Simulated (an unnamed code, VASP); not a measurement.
Zn: VASP beside the unnamed code

The input POSCAR:

```
Zn
1.0
    2.6700000000      0.0000000000      0.0000000000
   -1.3350000000      2.3122878281      0.0000000000
    0.0000000000      0.0000000000      4.9660000000
Zn
2
Direct
    0.6666666667      0.3333333333      0.7500000000
    0.3333333333      0.6666666667      0.2500000000
```

INCAR.step1

```
SYSTEM = Zn
PREC = Accurate ; ENCUT = 600
ISMEAR = -1 ; SIGMA = 0.05
LREAL = .FALSE. ; LASPH = .TRUE.
NELM = 80 ; GGA = PE
ALGO = Normal ; EDIFF = 1E-4
LWAVE = .TRUE. ; LCHARG = .FALSE.
```

The input INCAR.step2:

```
SYSTEM = Zn
PREC = Accurate ; ENCUT = 600
EDIFF = 1E-6 ; ISMEAR = -1
SIGMA = 0.05 ; LREAL = .FALSE.
LASPH = .TRUE. ; NELM = 80
ALGO = Normal ; ISIF = 3
LWAVE = .FALSE. ; LCHARG = .FALSE.
METAGGA = R2SCAN ; LMIXTAU = .TRUE.
IBRION = 2 ; NSW = 60
EDIFFG = -0.01 ; ISTART = 1
```

Contents of KPOINTS:

```
Automatic mesh
0
G
  11 11 6
  0 0 0
```

input.yaml

```yaml
crystal:
  lattice:
    - [2.67, 0.0, 0.0]
    - [-1.335, 2.3122878281, 0.0]
    - [0.0, 0.0, 4.966]
  atoms:
    - { symbol: Zn, position: [0.6666666667, 0.3333333333, 0.75] }
    - { symbol: Zn, position: [0.3333333333, 0.6666666667, 0.25] }
hamiltonian:
  xc: r2scan
  pseudopotentials: { kind: paw }
kpoints:
  mp_grid: { grid: [11, 11, 6] }
scf:
  occupations: { method: fermi_dirac, width: 0.05 }
output:
  forces: true
  stress: true
  eigenvalues: true
relax:
  f_tol: 0.01
  max_steps: 40
  cell: { stress_tol: 0.05 }
```

Alike in both runs: task relaxation of cell and atoms; functional r2SCAN; k mesh 11 × 11 × 6; occupations fermi-dirac, width 0.05 eV; no spin polarisation.

|  | VASP | unnamed code |
| --- | --- | --- |
| version | VASP 6.6.1 | unnamed code |
| potentials or method | VASP PAW PBE potentials, release 64 (Zn) | unnamed-code PAW |
| plane-wave cutoff (eV) | 600 | 500 |
| valence electrons in the cell | 24 | 24 |

|  | VASP | unnamed code | unnamed code less VASP |
| --- | --- | --- | --- |
| gap on the k mesh at the Fermi level, each at its own relaxed structure (eV) | none | none | - |
| relaxed volume (Å³/atom) | 14.17 | 14.13 | -0.038 |
| relaxed length of the cell vector where the two differ most in proportion (Å) | 2.707 | 2.703 | -0.0035 |

VASP's potentials were made for PBE, not for r2SCAN. A gap of «none» marks a metal or a gap that the smearing closes.

Noted on the unnamed code's run: the plane-wave basis is chosen anew once the cell has moved, so the energies of steps on either side of that aren't comparable.

Time and hardware:

|  | VASP | unnamed code |
| --- | --- | --- |
| wall time | not given | 24 s |
| run on | 1 core | 2 threads |
| processor | Intel Xeon 6975P-C (Granite Rapids) | Intel Xeon Platinum 8375C (Ice Lake) |
| launch command | `mpirun -np 1 vasp_std > vasp.out` | `dft run input.yaml --threads 2 --pin off --max-ram 5632MiB --backend cpu --events-out ev --progress --plain --runs-dir out` |

Each run was timed once on a host shared with other jobs, which can slow it. The unnamed code's time covers its whole relaxation, of 13 steps. The unnamed code was a development build. These times show the scale of the cost.
